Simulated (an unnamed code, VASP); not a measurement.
One calculation of ZnO, two programs

```
Zn O
1.0
     3.23052    0.00000    0.00000
    -1.61526    2.79771    0.00000
     0.00000    0.00000    5.21394
Zn O
2 2
Direct
  0.66667 0.33333 0.50064
  0.33333 0.66667 0.00064
  0.66667 0.33333 0.87967
  0.33333 0.66667 0.37967
```

Alike in both runs: task single point; functional PBEsol; k mesh 9 × 9 × 6; occupations gaussian, width 0.02 eV; no spin polarisation.

|  | VASP | unnamed code |
| --- | --- | --- |
| version | VASP 6.6.1 | unnamed code |
| potentials or method | VASP PAW PBE potentials, release 64 (Zn, O_h) | scalar-relativistic, plane waves, PAW |
| plane-wave cutoff (eV) | 1340 | 420 |
| valence electrons in the cell | 36 | 36 |

The unnamed code gave:

| Property | Result |
| --- | --- |
| gap on the k mesh at the Fermi level (eV) | 0.70 |
| least direct gap on the mesh (eV) | 0.70 |
| pressure (GPa) | 0.0 |

Q: Estimate VASP's values.

A: gap on the k mesh at the Fermi level (eV): 0.69; least direct gap on the mesh (eV): 0.69; pressure (GPa): 0.8.

VASP's potentials were made for PBE, not for PBEsol.

Cost of the runs:

- unnamed code: 1.4 s of wall time on 8 threads of an AMD EPYC 7B13 (Zen 3), started by `dft run input.yaml --threads 8 --pin off --max-ram 16384MiB --backend cpu --events-out ev --progress --plain --runs-dir out`.

Each time is that of a single run on a shared host, so it is rough. A time includes anything else that the run computed. The unnamed code was a development build.
